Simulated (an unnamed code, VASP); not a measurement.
# MgGe3N in VASP and in the unnamed code

File INCAR:

```
SYSTEM = MgGe3N
ALGO = Normal
EDIFF = 1E-6
EDIFFG = -0.08
ENCUT = 600
GGA = PE
IBRION = 2
ISIF = 3
ISMEAR = 0
LASPH = .TRUE.
LCHARG = .FALSE.
LREAL = .FALSE.
LWAVE = .FALSE.
NELM = 80
NSW = 36
PREC = Accurate
SIGMA = 0.2
```

The input KPOINTS:

```
k-points
0
G
  5 5 2
  0 0 0
```

File POSCAR:

```
MgGe3N
1.0
    3.4000000000      0.0000000000      0.0000000000
   -1.7000000000      2.9444863700      0.0000000000
    0.0000000000      0.0000000000      8.5500000000
Mg Ge N
1 3 1
Direct
    0.0000000000      0.0000000000      0.0000000000
    0.3333333300      0.6666666700      0.3330000000
    0.6666666700      0.3333333300      0.5090000000
    0.0000000000      0.0000000000      0.6840000000
    0.3333333300      0.6666666700      0.1050000000
```

Input for the unnamed code:

```yaml
crystal:
  lattice:
    - [3.4, 0.0, 0.0]
    - [-1.7, 2.94448637, 0.0]
    - [0.0, 0.0, 8.55]
  atoms:
    - { symbol: Mg, position: [0.0, 0.0, 0.0] }
    - { symbol: Ge, position: [0.33333333, 0.66666667, 0.333] }
    - { symbol: Ge, position: [0.66666667, 0.33333333, 0.509] }
    - { symbol: Ge, position: [0.0, 0.0, 0.684] }
    - { symbol: "N", position: [0.33333333, 0.66666667, 0.105] }
basis:
  ecutwfc: 420
kpoints:
  mp_grid: { grid: [5, 5, 2] }
hamiltonian:
  xc: pbe
scf:
  occupations: { method: gaussian, width: 0.2 }
  lower_state_search: "off"
output:
  forces: true
  stress: true
  eigenvalues: true
relax:
  adjacent_minimum: "off"
  f_tol: 0.08
  max_steps: 16
  cell: { stress_tol: 0.8 }
```

Alike in both runs: task relaxation of cell and atoms; functional PBE; k mesh 5 × 5 × 2; occupations gaussian, width 0.2 eV; no spin polarisation.

```csv
,VASP,unnamed code
version,VASP 6.6.1,unnamed code
potentials or method,"VASP PAW PBE potentials, release 64 (Mg, Ge_d, N)","scalar-relativistic, plane waves, PAW"
plane-wave cutoff (eV),600,420
valence electrons in the cell,49,57
```

```csv
,VASP,unnamed code,unnamed code less VASP
"gap on the k mesh at the Fermi level, each at its own relaxed structure (eV)",none,none,-
relaxed volume (Å³/atom),18.81,18.81,+0.007
relaxed length of the cell vector where the two differ most in proportion (Å),8.581,8.577,-0.0040
```

A gap of «none» marks a metal or a gap that the smearing closes. VASP's potentials hold 49 valence electrons a cell and the unnamed code's 57, so a difference there can come from the potentials and not from the codes.

The k mesh is coarse, so the values compare programs but aren't converged.

Run times:

|  | VASP | unnamed code |
| --- | --- | --- |
| wall time | not given | 33 s |
| run on | 1 core | 1 thread |
| processor | AMD EPYC 9R14 (Zen 4) | Intel Xeon at 2.5 GHz (Skylake/Cascade Lake) |
| launch command | `mpirun -np 1 vasp_std > vasp.out` | `dft run input.yaml --threads 1 --pin off --max-ram 2560MiB --backend cpu --events-out ev --progress --plain --runs-dir out` |

Each run was timed once on a host shared with other jobs, which can slow it. The unnamed code's time covers its whole relaxation, of 7 steps. The unnamed code was a development build.
